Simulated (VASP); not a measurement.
Runs of VASP 6.6.1 on CoO. The structure is that of space group F-43m (No. 216), or close to it. The cells are those of the table. 

| cell | smearing | gap on the mesh (eV) | pressure (GPa) | moment (μB) |
| --- | --- | --- | --- | --- |
| a = 3.119 Å, angles 60.0°, 2 atoms | gaussian 0.02 eV | (d) | (a) | 3.00 |
| a = 3.236 Å, angles 60.0°, 2 atoms | gaussian 0.02 eV | 0.39 | 4.4 | 3.00 |
| a = 3.045 Å, angles 60.0°, 2 atoms | gaussian 0.02 eV | none | (b) | 2.95 |
| a = 3.323 Å, angles 60.0°, 2 atoms | gaussian 0.02 eV | 0.44 | -5.8 | 3.00 |
| a = 3.280 Å, angles 60.0°, 2 atoms | fermi-dirac 0.05 eV | 0.41 | (c) | 3.00 |

Alike in all rows: task single point; level PBE+U; potentials or basis VASP PAW PBE potentials, release 64 (Co_sv, O); spin collinear, ferromagnetic start; Co d U = 3.32 eV; k mesh 14 × 14 × 14; cutoff (eV) 700.

Q: Estimate the missing entries.

A: (a) 25.1; (b) 42.7; (c) -1.2; (d) 0.29.

Caveats: a cell with one magnetic atom can't hold antiferromagnetic order, which such compounds often take; the cell stands under pressure (at least some runs); the cell stands under tension (at least some runs).

A k mesh can miss the band edges.

A gap of «none» marks levels without a gap at the run's occupations.

Cost: 5 timed runs behind this (PBE+U single point; inputs of 2 atoms) took 88 s to 6.6 min of wall time each (median 2.5 min), on one MPI rank of various AMD EPYC and Intel Xeon processors. Launch command: `mpirun -np 1 vasp_std > vasp.out`. The hosts were shared with other jobs, which can slow a run.
